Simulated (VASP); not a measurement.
Write the native input for VASP 6.6.1 that does the following.

| Item | Value |
| --- | --- |
| Task | single point |
| Functional | PBE |
| Potentials or basis | VASP PAW PBE potentials, release 64 (Hf_pv, Cd) |
| Cutoff | 500 eV |
| k mesh | 4 × 4 × 4 |
| Occupations | gaussian, width 0.1 eV |
| Spin | no spin polarisation |
| Dipole correction | no |
| Further INCAR settings | ALGO = Normal; EDIFF = 1e-06; NBANDS = 52 |

The structure of Hf3Cd lies in POSCAR:

```
Hf3Cd
1.0
    5.5516785021      0.0000000000      0.0000000000
    0.0000000000      5.5516785021      0.0000000000
    0.0000000000      0.0000000000      5.5516785021
Hf Cd
6 2
Direct
    0.0000000000      0.5000000000      0.2500000000
    0.0000000000      0.5000000000      0.7500000000
    0.2500000000      0.0000000000      0.5000000000
    0.7500000000      0.0000000000      0.5000000000
    0.5000000000      0.7500000000      0.0000000000
    0.5000000000      0.2500000000      0.0000000000
    0.0000000000      0.0000000000      0.0000000000
    0.5000000000      0.5000000000      0.5000000000
```

These files were run (other wordings do the same):

INCAR

```
SYSTEM = Hf3Cd
PREC = Accurate ; ENCUT = 500
EDIFF = 1E-6 ; ISMEAR = 0
SIGMA = 0.1 ; LREAL = .False.
LASPH = .True. ; NELM = 120
ALGO = Normal ; ISIF = 2
LWAVE = .False. ; LCHARG = .True.
GGA = PE ; LELF = .True.
LVHAR = .True. ; NBANDS = 52
GGA_COMPAT = .False.
```

KPOINTS

```
regular mesh
0
Gamma
  4 4 4
  0 0 0
```

Potentials or basis: VASP PAW PBE potentials, release 64 (Hf_pv, Cd).

Run with:

```sh
$ cat potpaw_PBE.64/Hf_pv/POTCAR potpaw_PBE.64/Cd/POTCAR > POTCAR
$ mpirun -np 1 vasp_std > vasp.out
```

It gave:

- Pressure: 0.9 GPa
- Band gap on the k mesh: zero (bands 42 and 43 overlap by 0.25 eV)

Caveat: spin-orbit coupling is left out, which moves the levels of the heavy elements.

Run time: 75 s on 1 thread of Intel(R) Xeon(R) Processor (Emerald Rapids), with other jobs on the host, peak memory 0.26 GiB.
